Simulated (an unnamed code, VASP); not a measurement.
**P in VASP and in the unnamed code**

```
P
1.0
     1.35453    0.78204    6.88155
    -1.35453    0.78204    6.88155
     0.00000   -1.56407    6.88155
P
3
Cartesian
  0.0000 0.0000 0.0000
  0.0000 0.0000 4.5184
  0.0000 0.0000 16.1263
```

Alike in both runs: functional PBE; k mesh 6 × 6 × 6; occupations gaussian, width 0.1 eV; no spin polarisation.

The unnamed code relaxed the structure, and its values are those at the end. VASP's run is a single point on that final structure, the one shown.

|  | VASP | unnamed code |
| --- | --- | --- |
| version | VASP 6.6.1 | unnamed code |
| potentials or method | VASP PAW PBE potentials, release 64 (P) | scalar-relativistic, plane waves, PAW |
| plane-wave cutoff (eV) | 520 | 420 |
| valence electrons in the cell | 15 | 15 |

|  | VASP | unnamed code | unnamed code less VASP |
| --- | --- | --- | --- |
| gap on the k mesh at the Fermi level (eV) | none | none | - |
| pressure (GPa) | -0.3 | -0.1 | +0.18 |

A gap of «none» marks a metal or a gap that the smearing closes.

The k mesh is coarse, so the values compare programs but aren't converged.
